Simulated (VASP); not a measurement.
A run of VASP 6.6.1 is set up as follows.

File INCAR:

```
SYSTEM = CeO2
ALGO = Normal
EDIFF = 1E-8
ENCUT = 520
GGA = PS
IBRION = 8
ISIF = 2
ISMEAR = 0
LASPH = .TRUE.
LCHARG = .FALSE.
LREAL = .FALSE.
LWAVE = .FALSE.
NBANDS = 19
NELM = 100
NSW = 1
PREC = Accurate
SIGMA = 0.01
```

KPOINTS

```
k-points
0
G
  12 12 12
  0 0 0
```

File POSCAR:

```
CeO2
1.0
    0.0000000000      2.6990184294      2.6990184294
    2.6990184294      0.0000000000      2.6990184294
    2.6990184294      2.6990184294      0.0000000000
Ce O
1 2
Direct
    0.0000000000      0.0000000000      0.0000000000
    0.2500000000      0.2500000000      0.2500000000
    0.7500000000      0.7500000000      0.7500000000
```

Potentials or basis: VASP PAW PBE potentials, release 64 (Ce, O).

The run is started by

```bash
$ cat potpaw_PBE.64/Ce/POTCAR potpaw_PBE.64/O/POTCAR > POTCAR
$ mpirun -np 1 vasp_std > vasp.out
```

Predict the highest phonon frequency at Γ, LO-TO splitting left out.

434 cm⁻¹.

Phonon frequencies in cm⁻¹ (negative: imaginary):
```tsv
q point	frequencies
(0.000, 0.000, 0.000)	-5 -5 -5 284 284 284 434 434 434
```

Caveat: spin-orbit coupling is left out, which moves the levels of the heavy elements; the run has no spin polarisation; without U or exact exchange the f levels are misplaced, which can close gaps and shift moments and volumes. Spin polarisation is off, so any magnetic state and its effect on volume and gap are missing.

Time and hardware: the PBEsol phonon run behind this took 20 min (wall time) on one MPI rank of virtual AMD Turin. The host was shared with other jobs.
